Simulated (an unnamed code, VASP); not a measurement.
# La in VASP and in the unnamed code

```
CELL_PARAMETERS angstrom
3.66126 0.00000 0.00000
-1.83063 3.17075 0.00000
0.00000 0.00000 12.83510
ATOMIC_POSITIONS crystal
La 0.00000 0.00000 0.00000
La 0.00000 0.00000 0.50000
La 0.33333 0.66667 0.25000
La 0.66667 0.33333 0.75000
```

Alike in both runs: task single point; functional PBEsol; k mesh 12 × 12 × 4; occupations gaussian, width 0.15 eV; no spin polarisation.

```csv
,VASP,unnamed code
version,VASP 6.6.1,unnamed code
potentials or method,"VASP PAW PBE potentials, release 64 (La)","scalar-relativistic, plane waves, PAW"
plane-wave cutoff (eV),520,420
valence electrons in the cell,44,44
```

```csv
,VASP,unnamed code,unnamed code less VASP
gap on the k mesh at the Fermi level (eV),none,none,-
pressure (GPa),-2.0,-2.0,-0.03
"traceless stress, the component that is largest in VASP (GPa)",-2.41,-2.40,+0.012
```

VASP's potentials were made for PBE, not for PBEsol. A gap of «none» marks a metal or a gap that the smearing closes. The functional is the same, so the differences come from potentials, cutoffs and numerics.

Spin-orbit coupling is off throughout.

Run times:

|  | VASP | unnamed code |
| --- | --- | --- |
| wall time | not given | 6.1 s |
| run on | 1 core | 4 threads |
| processor | Intel Xeon 8259CL | Intel Xeon at 2.7 GHz |
| launch command | `mpirun -np 1 vasp_std > vasp.out` | `dft run input.yaml --threads 4 --pin off --max-ram 10240MiB --backend cpu --events-out ev --progress --plain --runs-dir out` |

Each run was timed once on a host shared with other jobs, which can slow it. A time includes anything else that the run computed. The unnamed code was a development build. These times show the scale of the cost.
